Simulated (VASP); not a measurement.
A run of VASP 6.6.1 is set up as follows.

Contents of POSCAR:

```
BAs
1.0
    3.3657076161      0.0000000000      0.0000000000
   -1.6828538081      2.9147882972      0.0000000000
    0.0000000000      0.0000000000     24.6000000000
B As
1 1
Direct
    0.3333333333      0.6666666667      0.3333308582
    0.6666666667      0.3333333333      0.3333358084
```

INCAR.step1

```
SYSTEM = BAs
PREC     = Accurate       ! precision mode
ENCUT    = 460            ! plane-wave cutoff, eV
ISMEAR   = 0              ! smearing method
SIGMA    = 0.01           ! smearing width, eV
LREAL    = .False.        ! projectors in reciprocal space
LASPH    = .True.         ! aspherical terms in the spheres
NELM     = 120            ! most SCF steps
LDIPOL   = .True.       
IDIPOL   = 3            
DIPOL    = 0.5 0.5 0.333
NBANDS   = 11             ! bands
GGA      = PE             ! functional
ALGO     = Normal         ! electronic algorithm
EDIFF    = 1E-5           ! SCF threshold, eV
LWAVE    = .True.         ! write WAVECAR
LCHARG   = .False.        ! write CHGCAR
GGA_COMPAT= .False.      
NELMDL   = -8
```

The input INCAR.step2:

```
SYSTEM = BAs
PREC     = Accurate       ! precision mode
ENCUT    = 460            ! plane-wave cutoff, eV
EDIFF    = 1E-6           ! SCF threshold, eV
ISMEAR   = 0              ! smearing method
SIGMA    = 0.01           ! smearing width, eV
LREAL    = .False.        ! projectors in reciprocal space
LASPH    = .True.         ! aspherical terms in the spheres
NELM     = 120            ! most SCF steps
ALGO     = Normal         ! electronic algorithm
ISIF     = 2              ! what is computed and relaxed
LWAVE    = .False.        ! write WAVECAR
LCHARG   = .True.         ! write CHGCAR
LDIPOL   = .True.       
IDIPOL   = 3            
DIPOL    = 0.5 0.5 0.333
METAGGA  = R2SCAN         ! meta-GGA
LMIXTAU  = .True.       
LELF     = .True.         ! ELF
LVHAR    = .True.       
LVACPOTAV= .True.       
NBANDS   = 11             ! bands
ISTART   = 1            
GGA_COMPAT= .False.
```

KPOINTS

```
regular mesh
0
Gamma
  9 9 1
  0 0 0
```

Potentials or basis: VASP PAW PBE potentials, release 64 (B, As).

Command:

```bash
$ cat potpaw_PBE.64/B/POTCAR potpaw_PBE.64/As/POTCAR > POTCAR
$ cp INCAR.step1 INCAR
$ mpirun -np 1 vasp_std > vasp.out
$ cp INCAR.step2 INCAR
$ mpirun -np 1 vasp_std > vasp.out
```

**Question.** Predict the ionisation potential of the upper face.

**Answer.** 5.08 eV.

**Question.** Estimate the band gap on the k mesh.

**Answer.** 0.98 eV.

Time and hardware: the r2SCAN single point behind this (2 atoms in its input) needed 2.7 min on one MPI rank of Intel Xeon 8481C. The host was shared with other jobs.
